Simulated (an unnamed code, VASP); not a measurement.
# One calculation of TaMo2Au2, two programs

```
Ta Mo Au
1.0
    -1.91519    1.91519    6.37369
     1.91519   -1.91519    6.37369
     1.91519    1.91519   -6.37369
Ta Mo Au
1 2 2
Cartesian
  0.0000 0.0000 0.0000
  0.0000 0.0000 7.4897
  0.0000 0.0000 5.2577
  0.0000 1.9152 3.1868
  1.9152 0.0000 3.1868
```

Change from the starting cell: species swapped into the YbSi2Au2 type (I4/mmm, No. 139).

Alike in both runs: functional PBE; k mesh 14 × 14 × 14; occupations gaussian, width 0.1 eV; no spin polarisation.

The unnamed code relaxed the structure, and its values are those at the end. VASP's run is a single point on that final structure, the one shown.

|  | VASP | unnamed code |
| --- | --- | --- |
| version | VASP 6.6.1 | unnamed code |
| potentials or method | VASP PAW PBE potentials, release 64 (Ta_pv, Mo_sv, Au) | scalar-relativistic, plane waves, PAW |
| plane-wave cutoff (eV) | 520 | 420 |
| valence electrons in the cell | 61 | 79 |

```csv
,VASP,unnamed code,unnamed code less VASP
gap on the k mesh at the Fermi level (eV),none,none,-
pressure (GPa),0.2,0.0,-0.21
rms of the force components (eV/Å),0.070,0.001,-0.0692
```

A gap of «none» marks a metal or a gap that the smearing closes. With one functional, cell and mesh, what is left measures potentials, basis and numerics. VASP's potentials hold 61 valence electrons a cell and the unnamed code's 79, so a difference there can come from the potentials and not from the codes.

Neither program's run includes spin-orbit coupling.

How long it took:

|  | unnamed code | VASP |
| --- | --- | --- |
| wall time | 14 min | not given |
| run on | 1 thread | 1 core |
| processor | Arm Neoverse N1 | Intel Xeon 6975P-C (Granite Rapids) |
| launch command | `dft run input.yaml --threads 1 --pin off --max-ram 2560MiB --backend cpu --events-out ev --progress --plain --runs-dir out` | `mpirun -np 1 vasp_std > vasp.out` |

Each time is that of a single run on a host shared with other jobs, which can slow it. The unnamed code's time covers its whole relaxation, of 6 steps. The unnamed code was a development build.
